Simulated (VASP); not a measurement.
# CdAg (P1) in VASP: a series of runs, part 2 of 2

VASP 6.6.1. The steps go on from the part before.

## (3) Single point, LDA

This run uses another cell than the first one, of 18.73 Å³/atom.

Input file INCAR:

```
ALGO = Normal ; EDIFF = 1E-6
ENCUT = 400 ; GGA = CA
GGA_COMPAT = F ; ISIF = 2
ISMEAR = -1 ; LASPH = T
LCHARG = F ; LREAL = F
LWAVE = F ; NBANDS = 56
NELM = 120 ; PREC = Accurate
SIGMA = 0.1
```

Input file KPOINTS:

```
k-points
0
Gamma
  2 2 3
```

Input file POSCAR:

```
CdAg
1.0
    3.0117290000      1.7388220000      9.5361260000
   -3.0117290000      1.7388220000      9.5361260000
    0.0000000000     -1.7388220000      4.7680630000
Cd Ag
4 4
Direct
    0.2465674706      0.2475300406      0.5126727305
    0.2507711297      0.7506623882      0.4982440023
    0.7478080072      0.2525190885      0.5002787871
    0.7515730037      0.7525923518      0.4908258647
   -0.0023723970     -0.0008367343      0.0081600600
    0.0015171525      0.5049475741     -0.0079962130
    0.4998401223     -0.0056588784      0.0068961739
    0.5043049538      0.4945527484     -0.0005505179
```

Potentials or basis: VASP PAW LDA potentials, release 64 (Cd, Ag).

Command:

```
$ cat potpaw_LDA.64/Cd/POTCAR potpaw_LDA.64/Ag/POTCAR > POTCAR
$ mpirun -np 1 vasp_std > vasp.out
```

OUTCAR:

```text
EDIFF = 1E-6
   ENCUT = 400
   GGA = CA
   ISIF = 2
   ISMEAR = -1
   LASPH = T
   LREAL = F
   NELM = 120
   PREC = Accurate

 ion  position               nearest neighbor table
   1  0.247  0.248  0.513-   7 2.94   5 2.94   6 2.95   8 2.96   6 2.96   2 2.98   7 2.99   3 2.99
                             4 3.01   4 3.01   3 3.03   2 3.04
   2  0.251  0.751  0.498-   7 2.91   6 2.92   5 2.94   8 2.95   5 2.96   8 2.98   1 2.98   3 3.00
                             4 3.00   4 3.03   3 3.03   1 3.04
   3  0.748  0.253  0.500-   8 2.91   8 2.94   5 2.95   5 2.96   6 2.98   7 2.99   1 2.99   2 3.00
                             4 3.00   2 3.03   4 3.03   1 3.03
   4  0.752  0.753  0.491-   6 2.93   5 2.94   7 2.94   7 2.94   6 2.97   8 2.97   3 3.00   2 3.00
                             1 3.01   1 3.01   2 3.03   3 3.03
   5  0.998  0.999  0.008-   4 2.94   1 2.94   2 2.94   3 2.95   2 2.96   3 2.96   6 2.97   8 2.98
                             7 3.00   7 3.02   8 3.05   6 3.05
   6  0.002  0.505  0.992-   2 2.92   4 2.93   1 2.95   1 2.96   4 2.97   5 2.97   3 2.98   7 2.99
                             8 3.01   8 3.02   7 3.04   5 3.05
   7  0.500  0.994  0.007-   2 2.91   1 2.94   4 2.94   4 2.94   1 2.99   6 2.99   3 2.99   8 3.00
                             5 3.00   5 3.02   8 3.02   6 3.04
   8  0.504  0.495  0.999-   3 2.91   3 2.94   2 2.95   1 2.96   4 2.97   5 2.98   2 2.98   7 3.00
                             6 3.01   6 3.02   7 3.02   5 3.05

  LATTYP: Found a base centered monoclinic cell.
 ALAT       =    10.4329320000
 B/A-ratio  =     0.5773504514
 C/A-ratio  =     0.4864621724
 COS(beta)  =    -0.3426097159

  Lattice vectors:

 A1 = (   3.0117290000,   5.2164660000,   0.0000000000)
 A2 = (  -3.0117290000,   5.2164660000,   0.0000000000)
 A3 = (   0.0000000000,  -1.7388220000,   4.7680630000)

Analysis of symmetry for initial positions (statically):
=====================================================================
 Subroutine PRICEL returns:
 Original cell was already a primitive cell.

 Routine SETGRP: Setting up the symmetry group for a
 base centered monoclinic supercell.

 Subroutine GETGRP returns: Found  1 space group operations
 (whereof  1 operations were pure point group operations)
 out of a pool of  4 trial point group operations.

The static configuration has the point symmetry C_1 .

Analysis of symmetry for dynamics (positions and initial velocities):
=====================================================================
 Subroutine PRICEL returns:
 Original cell was already a primitive cell.

 Routine SETGRP: Setting up the symmetry group for a
 base centered monoclinic supercell.

 Subroutine GETGRP returns: Found  1 space group operations
 (whereof  1 operations were pure point group operations)
 out of a pool of  4 trial point group operations.

The dynamic configuration has the point symmetry C_1 .

 Subroutine INISYM returns: Found  1 space group operations
 (whereof  1 operations are pure point group operations),
 and found     1 'primitive' translations

----------------------------------------------------------------------------------------

                                     Primitive cell

  volume of cell :     149.8181

[... 61 lines left out ...]
  0.000000  0.000000  0.333333      2.000000
  0.500000 -0.000000  0.333333      2.000000
 -0.000000  0.500000 -0.333333      2.000000
  0.500000  0.500000  0.333333      2.000000
   k-points           NKPTS =      8   k-points in BZ     NKDIM =      8   number of bands    NBANDS=     56
   number of dos      NEDOS =    301   number of ions     NIONS =      8
   total plane-waves  NPLWV = 176400
   dimension x,y,z NGX =    70 NGY =   70 NGZ =   36
   dimension x,y,z NGXF=   140 NGYF=  140 NGZF=   72
   ions per type =               4   4
   NGX,Y,Z   is equivalent  to a cutoff of  11.46, 11.46, 11.79 a.u.
   NGXF,Y,Z  is equivalent  to a cutoff of  22.93, 22.93, 23.58 a.u.
 SYSTEM =  unknown system
   PREC   = accura    normal or accurate (medium, high low for compatibility)
   ISTART =      0    job   : 0-new  1-cont  2-samecut
   ICHARG =      2    charge: 1-file 2-atom 10-const
   ISPIN  =      1    spin polarized calculation?
   LNONCOLLINEAR =      F non collinear calculations
   LSORBIT =      F    spin-orbit coupling
   LASPH  =      T    aspherical Exc in radial PAW
   ENCUT  =  400.0 eV  29.40 Ry    5.42 a.u.  16.55 16.55  8.28*2*pi/ulx,y,z
   NELM   =    120;   NELMIN=  2; NELMDL= -5     # of ELM steps
   EDIFF  = 0.1E-05   stopping-criterion for ELM
   LREAL  =      F    real-space projection
   EDIFFG = 0.1E-04   stopping-criterion for IOM
   NSW    =      0    number of steps for IOM
   IBRION =     -1    ionic relax: 0-MD 1-quasi-New 2-CG
   NFREE  =      0    steps in history (QN), initial steepest desc. (CG)
   ISIF   =      2    stress and relaxation
   ISYM   =      2    0-nonsym 1-usesym 2-fastsym
   POTIM  = 0.5000    time-step for ionic-motion
   TEBEG  =    0.0;   TEEND  =   0.0 temperature during run
   PSTRESS=    0.0 pullay stress
   NELECT =      92.0000    total number of electrons
   NUPDOWN=      -1.0000    fix difference up-down
   EMIN   =  10.00;   EMAX   =-10.00  energy-range for DOS
   EFERMI =   0.00;   METHOD = LEGACY
   ISMEAR =    -1;   SIGMA  =   0.10  broadening in eV -4-tet -1-fermi 0-gaus
   EFERMI_NEDOS =   21; number of points for ismear=-14 and -15
   IALGO  =     38    algorithm
   IMIX   =      4    mixing-type and parameters
     AMIX     =   0.40;   BMIX     =  1.00
     AMIX_MAG =   1.60;   BMIX_MAG =  1.00
  volume/ion in A,a.u.               =      18.73       126.38
  Fermi-wavevector in a.u.,A,eV,Ry     =   1.391498  2.629551 26.344520  1.936268
  Thomas-Fermi vector in A             =   2.515332
   LORBIT       =      0    0 simple, 1 ext, 2 COOP (PROOUT), +10 PAW based schemes
   GGA     = CA    functional components
   LHFCALC =     F    Hartree Fock is set to
   AEXX    =    0.0000 exact exchange contribution
   IVDW    =     0    specifies the selected vdW correction
   LEPSILON=     F    determine dielectric tensor
   LRPA    =     F    only Hartree local field effects (RPA)
 non-spin polarized calculation
  energy-cutoff  :      400.00
  volume of cell :      149.82
 maximum number of plane-waves:      2734
 NGX is ok and might be reduce to    70
   NGX = 33   NGY = 33   NGZ = 17

 number of electron      91.9999991 magnetization

 Free energy of the ion-electron system (eV)
  ---------------------------------------------------
  ext. energy  EPLUGINS =         0.00000000
  ---------------------------------------------------
  free energy    TOTEN  =       -21.48534976 eV

  energy without entropy =      -21.37758704  energy(sigma->0) =      -21.43146840

 E-fermi :   5.0302     XC(G=0): -12.1066

 val. band max:        4.9910689367   @ k =   0.5000  -0.0000   0.3333
 cond. band min:       5.6480608426   @ k =   0.0000   0.0000   0.0000
 fundamental gap:      0.6569919059
 Fermi energy:         5.0302300534

 k-point     1 :       0.0000    0.0000    0.0000
  band No.  band energies     occupation
      1      -4.3505      2.00000
      2      -4.2910      2.00000
      3      -4.2901      2.00000
      4      -4.1634      2.00000
      5      -4.0471      2.00000
      6      -3.8623      2.00000
[... 461 lines left out ...]
     55      13.0724      0.00000
     56      13.0881      0.00000

------------------------ aborting loop because EDIFF is reached ----------------------------------------

  FORCE on cell =-STRESS in cart. coord.  units (eV):
  Direction    XX          YY          ZZ          XY          YZ          ZX
  --------------------------------------------------------------------------------------
  -------------------------------------------------------------------------------------
  Total       -3.8593742     -5.1522140     -9.6557946     -0.0084881      2.2886143     -0.0036534
  in kB      -41.2727322    -55.0985563   -103.2605294     -0.0907726     24.4747874     -0.0390697
  external PRESSURE =     -66.5439393 kB  Pullay stress =       0.0000000 kB

 VOLUME and BASIS-vectors are now :
 -----------------------------------------------------------------------------
  energy-cutoff  :      400.00
  volume of cell :      149.82
      direct lattice vectors                 reciprocal lattice vectors
     3.011729000  1.738822000  9.536126000     0.166017593  0.095850332  0.034954795
    -3.011729000  1.738822000  9.536126000    -0.166017593  0.095850332  0.034954795
     0.000000000 -1.738822000  4.768063000     0.000000000 -0.383401330  0.069909591

 POSITION                                       TOTAL-FORCE (eV/Angst)
 -----------------------------------------------------------------------------------
     -0.00290     -0.03230      7.15623        -0.005380      0.101485     -0.027845
     -1.50554      0.87496     11.92545         0.042947     -0.036574     -0.013639
      1.49168      0.86950     11.92461         0.004986     -0.011676     -0.013921
     -0.00307      1.76202     16.68420         0.010493     -0.068134      0.000577
     -0.00462      3.45788     19.08056         0.012506      0.058191     -0.016389
     -1.51620     -0.84427      9.55965         0.057906     -0.056848     -0.052761
     -1.48930      2.58612     14.28158        -0.058920      0.027925      0.080476
      0.02937     -0.00103     14.29067        -0.064537     -0.014368      0.043502
 -----------------------------------------------------------------------------------
    total drift:                               -0.000005     -0.000030      0.000327

  FREE ENERGIE OF THE ION-ELECTRON SYSTEM (eV)
  ---------------------------------------------------
  free  energy   TOTEN  =       -21.4853497574 eV

  energy  without entropy=      -21.3775870384  energy(sigma->0) =      -21.43146840
```

Wall time 1.9 min (1 thread of AMD EPYC 7R43 (Zen 3), shared host); peak memory 0.28 GiB.

What came out:

* Free energy: -21.4853 eV
* Pressure: -6.7 GPa
* Largest force: 0.105 eV/Å
* Band gap on the k mesh: zero (bands 46 and 47 overlap by 1.52 eV)

Forces in eV/Å, atoms in the order of the input:
```
Cd  -0.005  0.101 -0.028
Cd   0.043 -0.037 -0.014
Cd   0.005 -0.012 -0.014
Cd   0.010 -0.068  0.001
Ag   0.013  0.058 -0.016
Ag   0.058 -0.057 -0.053
Ag  -0.059  0.028  0.080
Ag  -0.065 -0.014  0.044
```

Stress tensor (GPa, compression positive):
```
 -4.13  -0.01   0.00
 -0.01  -5.51   2.45
  0.00   2.45 -10.33
```

Caveat: the k points lie up to 0.61 Å⁻¹ apart, too coarse for converged energies and pressures of a metal.
